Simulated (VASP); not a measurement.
# Sb in VASP: single point with PBE+D3(BJ)

Aim: the single point of Sb with PBE+D3(BJ).

All numbers are computed with VASP 6.6.1; they aren't measurements. Logs are shortened: lines on timing, memory, paths and dates and some standing lists are left out, and cuts for length are marked.

**1. The cell of the first run**

The cell holds a slab with vacuum, 4 atoms: a = 4.069 Å, b = 4.069 Å, c = 20.800 Å, α = 90.00°, β = 90.00°, γ = 120.00°.

**2. Single point, PBE+D3(BJ) (layers slid over each other, then relaxed in part)**

Input file INCAR:

```
PREC     = Accurate       # precision mode
ENCUT    = 520            # plane-wave cutoff, eV
EDIFF    = 1E-7           # SCF threshold, eV
ISMEAR   = 0              # smearing method
SIGMA    = 0.05           # smearing width, eV
LREAL    = F              # projectors in reciprocal space
LASPH    = T              # aspherical terms in the spheres
NELM     = 60             # most SCF steps
ALGO     = Normal         # electronic algorithm
ISIF     = 2              # what is computed and relaxed
LWAVE    = F              # write WAVECAR
LCHARG   = F              # write CHGCAR
LDIPOL   = T            
IDIPOL   = 3            
DIPOL    = 0.5 0.5 0.391
GGA      = PE             # functional
IVDW     = 12             # dispersion correction
NBANDS   = 18             # bands
```

Input file KPOINTS:

```
regular mesh
0
Gamma
  9 9 1
```

Input file POSCAR:

```
Sb
1.0
    4.0686848921      0.0000000000      0.0000000000
   -2.0343424461      3.5235844766      0.0000000000
    0.0000000000      0.0000000000     20.8000277116
Sb
4
Direct
    0.3333333333      0.6666666667      0.2957262765
    0.6666666667      0.3333333333      0.2163458656
    0.6666666667      1.2222222222      0.5665476443
    0.3333333333      1.5555555556      0.4871651329
```

Potentials or basis: VASP PAW PBE potentials, release 64 (Sb).

Command:

```
cat potpaw_PBE.64/Sb/POTCAR > POTCAR
mpirun -np 1 vasp_std > vasp.out
```

OUTCAR:

```text
PREC = Accurate
   ENCUT = 520
   EDIFF = 1E-7
   ISMEAR = 0
   LREAL = F
   LASPH = T
   NELM = 60
   ISIF = 2
   GGA = PE
   IVDW = 12
 IVDW          = 12

 ion  position               nearest neighbor table
   1  0.333  0.667  0.296-   2 2.87   2 2.87   2 2.87
   2  0.667  0.333  0.216-   1 2.87   1 2.87   1 2.87
   3  0.667  0.222  0.567-   4 2.87   4 2.87   4 2.87
   4  0.333  0.556  0.487-   3 2.87   3 2.87   3 2.87

  LATTYP: Found a hexagonal cell.
 ALAT       =     4.0686848921
 C/A-ratio  =     5.1122237930

  Lattice vectors:

 A1 = (   4.0686848921,   0.0000000000,   0.0000000000)
 A2 = (  -2.0343424461,   3.5235844766,   0.0000000000)
 A3 = (   0.0000000000,   0.0000000000,  20.8000277116)

Analysis of symmetry for initial positions (statically):
=====================================================================
 Subroutine PRICEL returns:
 Original cell was already a primitive cell.

 Routine SETGRP: Setting up the symmetry group for a
 hexagonal supercell.

 Subroutine GETGRP returns: Found  2 space group operations
 (whereof  1 operations were pure point group operations)
 out of a pool of 24 trial point group operations.

The static configuration has the point symmetry C_1 .
 The point group associated with its full space group is C_2 .

Analysis of symmetry for dynamics (positions and initial velocities):
=====================================================================
 Subroutine PRICEL returns:
 Original cell was already a primitive cell.

 Routine SETGRP: Setting up the symmetry group for a
 hexagonal supercell.

 Subroutine GETGRP returns: Found  2 space group operations
 (whereof  1 operations were pure point group operations)
 out of a pool of 24 trial point group operations.

The dynamic configuration has the point symmetry C_1 .
 The point group associated with its full space group is C_2 .

 Subroutine INISYM returns: Found  2 space group operations
 (whereof  1 operations are pure point group operations),
 and found     1 'primitive' translations

----------------------------------------------------------------------------------------

                                     Primitive cell

  volume of cell :     298.1966

  direct lattice vectors                    reciprocal lattice vectors
     4.068684892  0.000000000  0.000000000     0.245779663  0.141900954  0.000000000
    -2.034342446  3.523584477  0.000000000     0.000000000  0.283801909  0.000000000
     0.000000000  0.000000000 20.800027712     0.000000000  0.000000000  0.048076859

  length of vectors
     4.068684892  4.068684892 20.800027712     0.283801909  0.283801909  0.048076859

  position of ions in fractional coordinates (direct lattice)
     0.333333333  0.666666667  0.295726276
     0.666666667  0.333333333  0.216345866
     0.666666667  0.222222222  0.566547644
     0.333333333  0.555555556  0.487165133

  ion indices of the primitive-cell ions
   primitive index   ion index
                 1           1
                 2           2
                 3           3
                 4           4

----------------------------------------------------------------------------------------

 KPOINTS: regular mesh

Automatic generation of k-mesh.
 Grid dimensions read from file:
 generate k-points for:    9    9    1

 Generating k-lattice:

  Cartesian coordinates                     Fractional coordinates (reciprocal lattice)
     0.027308851  0.015766773  0.000000000     0.111111111 -0.000000000  0.000000000
     0.000000000  0.031533545  0.000000000     0.000000000  0.111111111  0.000000000
     0.000000000  0.000000000  0.048076859     0.000000000  0.000000000  1.000000000

  Length of vectors
     0.031533545  0.031533545  0.048076859

  Shift w.r.t. Gamma in fractional coordinates (k-lattice)
     0.000000000  0.000000000  0.000000000

 Subroutine IBZKPT returns following result:
 ===========================================

 Found     25 irreducible k-points:

 Following reciprocal coordinates:
            Coordinates               Weight
  0.000000  0.000000  0.000000      1.000000
  0.111111 -0.000000  0.000000      2.000000
  0.000000  0.111111  0.000000      4.000000
  0.222222 -0.000000  0.000000      2.000000
  0.000000  0.222222  0.000000      4.000000
  0.333333 -0.000000  0.000000      2.000000
[... 16 lines left out ...]
 -0.222222 -0.444444  0.000000      4.000000
  0.444444  0.333333  0.000000      4.000000
   k-points           NKPTS =     25   k-points in BZ     NKDIM =     25   number of bands    NBANDS=     18
   number of dos      NEDOS =    301   number of ions     NIONS =      4
   total plane-waves  NPLWV = 144000
   dimension x,y,z NGX =    30 NGY =   30 NGZ =  160
   dimension x,y,z NGXF=    60 NGYF=   60 NGZF=  320
   ions per type =               4
   NGX,Y,Z   is equivalent  to a cutoff of  12.26, 12.26, 12.79 a.u.
   NGXF,Y,Z  is equivalent  to a cutoff of  24.52, 24.52, 25.58 a.u.
 SYSTEM =  unknown system
   PREC   = accura    normal or accurate (medium, high low for compatibility)
   ISTART =      0    job   : 0-new  1-cont  2-samecut
   ICHARG =      2    charge: 1-file 2-atom 10-const
   ISPIN  =      1    spin polarized calculation?
   LNONCOLLINEAR =      F non collinear calculations
   LSORBIT =      F    spin-orbit coupling
   LASPH  =      T    aspherical Exc in radial PAW
   ENCUT  =  520.0 eV  38.22 Ry    6.18 a.u.   7.57  7.57 38.67*2*pi/ulx,y,z
   NELM   =     60;   NELMIN=  2; NELMDL= -5     # of ELM steps
   EDIFF  = 0.1E-06   stopping-criterion for ELM
   LREAL  =      F    real-space projection
   EDIFFG = 0.1E-05   stopping-criterion for IOM
   NSW    =      0    number of steps for IOM
   IBRION =     -1    ionic relax: 0-MD 1-quasi-New 2-CG
   NFREE  =      0    steps in history (QN), initial steepest desc. (CG)
   ISIF   =      2    stress and relaxation
   ISYM   =      2    0-nonsym 1-usesym 2-fastsym
   POTIM  = 0.5000    time-step for ionic-motion
   TEBEG  =    0.0;   TEEND  =   0.0 temperature during run
   PSTRESS=    0.0 pullay stress
   NELECT =      20.0000    total number of electrons
   NUPDOWN=      -1.0000    fix difference up-down
   EMIN   =  10.00;   EMAX   =-10.00  energy-range for DOS
   EFERMI =   0.00;   METHOD = LEGACY
   ISMEAR =     0;   SIGMA  =   0.05  broadening in eV -4-tet -1-fermi 0-gaus
   EFERMI_NEDOS =   21; number of points for ismear=-14 and -15
   IALGO  =     38    algorithm
   IMIX   =      4    mixing-type and parameters
     AMIX     =   0.40;   BMIX     =  1.00
     AMIX_MAG =   1.60;   BMIX_MAG =  1.00
  volume/ion in A,a.u.               =      74.55       503.08
  Fermi-wavevector in a.u.,A,eV,Ry     =   0.665146  1.256945  6.019487  0.442420
  Thomas-Fermi vector in A             =   1.739052
   LORBIT       =      0    0 simple, 1 ext, 2 COOP (PROOUT), +10 PAW based schemes
   GGA     = PE    functional components
   LHFCALC =     F    Hartree Fock is set to
   AEXX    =    0.0000 exact exchange contribution
   IVDW    =    12    specifies the selected vdW correction
   LEPSILON=     F    determine dielectric tensor
   LRPA    =     F    only Hartree local field effects (RPA)
 non-spin polarized calculation
 Gauss-broadening in eV      SIGMA  =   0.05
  energy-cutoff  :      520.00
  volume of cell :      298.20
 maximum number of plane-waves:      8073
   NGX = 15   NGY = 15   NGZ = 77

 dipolmoment           0.000000      0.000000     -0.000002 electrons x Angstroem

 number of electron      20.0000000 magnetization

 dipolmoment           0.000000      0.000000      0.000251 electrons x Angstroem

 Free energy of the ion-electron system (eV)
  ---------------------------------------------------
  ext. energy  EPLUGINS =         0.00000000
  ---------------------------------------------------
  free energy    TOTEN  =       -16.17226897 eV

  energy without entropy =      -16.17226897  energy(sigma->0) =      -16.17226897

 E-fermi :   0.1273     XC(G=0):  -4.7678

 val. band max:       -0.0955946162   @ k =   0.0000   0.0000   0.0000
 cond. band min:       0.7925198171   @ k =   0.3333  -0.0000   0.0000
 fundamental gap:      0.8881144333
 Fermi energy:         0.1273268883

 k-point     1 :       0.0000    0.0000    0.0000
  band No.  band energies     occupation
      1     -11.6433      2.00000
      2     -11.5898      2.00000
      3      -6.7654      2.00000
      4      -6.3868      2.00000
      5      -1.4381      2.00000
      6      -0.3104      2.00000
[... 10 lines left out ...]
     17       4.0763      0.00000
     18       4.4339      0.00000

 k-point     2 :       0.1111   -0.0000    0.0000
  band No.  band energies     occupation
      1     -11.5082      2.00000
      2     -11.4542      2.00000
      3      -6.7426      2.00000
      4      -6.3830      2.00000
      5      -1.4852      2.00000
      6      -1.2110      2.00000
[... 10 lines left out ...]
     17       4.2521      0.00000
     18       4.5887      0.00000

 k-point     3 :       0.0000    0.1111    0.0000
  band No.  band energies     occupation
      1     -11.5082      2.00000
      2     -11.4543      2.00000
      3      -6.7423      2.00000
      4      -6.3833      2.00000
      5      -1.4861      2.00000
      6      -1.2215      2.00000
[... 10 lines left out ...]
     17       4.2519      0.00000
     18       4.5890      0.00000

 k-point     4 :       0.2222   -0.0000    0.0000
  band No.  band energies     occupation
      1     -11.1111      2.00000
      2     -11.0557      2.00000
      3      -6.7810      2.00000
      4      -6.4923      2.00000
      5      -2.7577      2.00000
      6      -2.5361      2.00000
[... 375 lines left out ...]
      4      -8.0256      2.00000
      5      -3.5609      2.00000
      6      -3.4650      2.00000
[... 10 lines left out ...]
     17       5.6189      0.00000
     18       6.0881      0.00000

 k-point    23 :      -0.2222   -0.4444    0.0000
  band No.  band energies     occupation
      1      -9.4229      2.00000
      2      -9.3570      2.00000
      3      -8.1198      2.00000
      4      -8.0260      2.00000
      5      -3.5617      2.00000
      6      -3.4653      2.00000
[... 10 lines left out ...]
     17       5.6241      0.00000
     18       6.1225      0.00000

 k-point    24 :       0.4444    0.3333    0.0000
  band No.  band energies     occupation
      1      -9.4232      2.00000
      2      -9.3568      2.00000
      3      -8.1197      2.00000
      4      -8.0261      2.00000
      5      -3.5615      2.00000
      6      -3.4655      2.00000
[... 10 lines left out ...]
     17       5.6230      0.00000
     18       6.1053      0.00000

 [... further k-points ...]

------------------------ aborting loop because EDIFF is reached ----------------------------------------

 vacuum level on the upper side and lower side of the slab       (xc-potential included)        -0.105        -0.106

 Edisp (eV)   -1.14461

 E8    (eV) :    -0.5479

  FORCE on cell =-STRESS in cart. coord.  units (eV):
  Direction    XX          YY          ZZ          XY          YZ          ZX
  --------------------------------------------------------------------------------------
  -------------------------------------------------------------------------------------
  Total       0.05350     0.06473     0.25282    -0.00973    -0.13173     0.07606
  in kB       0.28744     0.34779     1.35840    -0.05226    -0.70780     0.40864
  external pressure =        0.66 kB  Pullay stress =        0.00 kB

 VOLUME and BASIS-vectors are now :
 -----------------------------------------------------------------------------
  energy-cutoff  :      520.00
  volume of cell :      298.20
      direct lattice vectors                 reciprocal lattice vectors
     4.068684892  0.000000000  0.000000000     0.245779663  0.141900954  0.000000000
    -2.034342446  3.523584477  0.000000000     0.000000000  0.283801909  0.000000000
     0.000000000  0.000000000 20.800027712     0.000000000  0.000000000  0.048076859

 POSITION                                       TOTAL-FORCE (eV/Angst)
 -----------------------------------------------------------------------------------
     -0.00000      2.34906      6.15111        -0.010066      0.016701      0.086726
      2.03434      1.17453      4.50000        -0.004709      0.008891     -0.085740
      2.26038      0.78302     11.78421         0.005345     -0.008524      0.085740
      0.22604      1.95755     10.13305         0.009430     -0.017068     -0.086726
 -----------------------------------------------------------------------------------
    total drift:                                0.000008      0.000025      0.014141

  FREE ENERGIE OF THE ION-ELECTRON SYSTEM (eV)
  ---------------------------------------------------
  free  energy   TOTEN  =       -17.3168822775 eV

  energy  without entropy=      -17.3168822775  energy(sigma->0) =      -17.31688228

 vacuum level on the upper side and lower side of the slab         4.533         4.532
```

Wall time 3.4 min (1 thread of Oxide Virtual Turin-like, shared host); peak memory 0.39 GiB.

Results:

```
Free energy                : -17.3169 eV
Largest force              : 0.089 eV/Å
Band gap on the k mesh     : 0.89 eV (least direct gap 1.40 eV)
Dispersion energy per atom : -0.286 eV
```

Forces on the atoms (eV/Å):
```
Sb  -0.010  0.017  0.087
Sb  -0.005  0.009 -0.086
Sb   0.005 -0.009  0.086
Sb   0.009 -0.017 -0.087
```

Levels at points of the mesh, in eV from the valence-band top:
```
           k point  band 6  band 7  band 8  band 9  band 10  band 11  band 12  band 13  band 14  band 15
(0.00, 0.00, 0.00)   -0.21   -0.05   -0.04    0.00     0.00     1.49     1.94     2.71     2.72     2.81
```

Caveat: the cell differs from its parent crystal (layers slid over each other, then relaxed in part); spin-orbit coupling is left out, which moves the levels of the heavy elements.
